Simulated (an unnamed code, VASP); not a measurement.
H2Os in VASP and in the unnamed code

File INCAR:

```
PREC     = Accurate       # precision mode
ENCUT    = 600            # plane-wave cutoff, eV
EDIFF    = 1E-6           # SCF threshold, eV
ISMEAR   = 0              # smearing method
SIGMA    = 0.1            # smearing width, eV
LREAL    = F              # projectors in reciprocal space
LASPH    = T              # aspherical terms in the spheres
NELM     = 60             # most SCF steps
ALGO     = Normal         # electronic algorithm
ISIF     = 3              # what is computed and relaxed
LWAVE    = F              # write WAVECAR
LCHARG   = F              # write CHGCAR
GGA      = PE             # functional
IBRION   = 2              # ionic algorithm
NSW      = 90             # ionic steps
EDIFFG   = -0.04          # ionic threshold
```

Contents of KPOINTS:

```
regular mesh
0
Gamma
  8 8 4
```

File POSCAR:

```
H2Os
1.0
    2.4342712900      0.0000000000      0.0000000000
    0.0000000000      2.4342712900      0.0000000000
    0.0000000000      0.0000000000      4.4119873400
H Os
2 1
Direct
    0.5000000000      0.5000000000      0.5000000000
    0.0000000000      0.0000000000      0.5000000000
    0.0000000000      0.0000000000      0.0000000000
```

Input for the unnamed code:

```yaml
crystal:
  lattice:
    - [2.43427129, 0.0, 0.0]
    - [0.0, 2.43427129, 0.0]
    - [0.0, 0.0, 4.41198734]
  atoms:
    - { symbol: H, position: [0.5, 0.5, 0.5] }
    - { symbol: H, position: [0.0, 0.0, 0.5] }
    - { symbol: Os, position: [0.0, 0.0, 0.0] }
basis:
  ecutwfc: 420
kpoints:
  mp_grid: { grid: [8, 8, 4] }
hamiltonian:
  xc: pbe
scf:
  occupations: { method: gaussian, width: 0.1 }
  lower_state_search: "off"
output:
  forces: true
  stress: true
  eigenvalues: true
relax:
  adjacent_minimum: "off"
  f_tol: 0.04
  max_steps: 70
  cell: { stress_tol: 0.4 }
```

Alike in both runs: task relaxation of cell and atoms; functional PBE; k mesh 8 × 8 × 4; occupations gaussian, width 0.1 eV; no spin polarisation.

|  | VASP | unnamed code |
| --- | --- | --- |
| version | VASP 6.6.1 | unnamed code |
| potentials or method | VASP PAW PBE potentials, release 64 (H, Os) | scalar-relativistic, plane waves, PAW |
| plane-wave cutoff (eV) | 600 | 420 |
| valence electrons in the cell | 10 | 18 |

```csv
,VASP,unnamed code,unnamed code less VASP
"gap on the k mesh at the Fermi level, each at its own relaxed structure (eV)",none,none,-
relaxed volume (Å³/atom),7.77,7.75,-0.018
relaxed length of the cell vector where the two differ most in proportion (Å),3.538,3.528,-0.0097
```

A gap of «none» marks a metal or a gap that the smearing closes. VASP's potentials hold 10 valence electrons a cell and the unnamed code's 18, so a difference there can come from the potentials and not from the codes.

Neither program's run includes spin-orbit coupling.

Cost of the runs:

- unnamed code: 6.4 s of wall time on 1 thread of an Arm Neoverse V2, started by `dft run input.yaml --threads 1 --pin off --max-ram 2560MiB --backend cpu --events-out ev --progress --plain --runs-dir out`.

Each time is that of a single run on a host shared with other jobs, which can slow it. The unnamed code's time covers its whole relaxation, of 7 steps. The unnamed code was a development build.
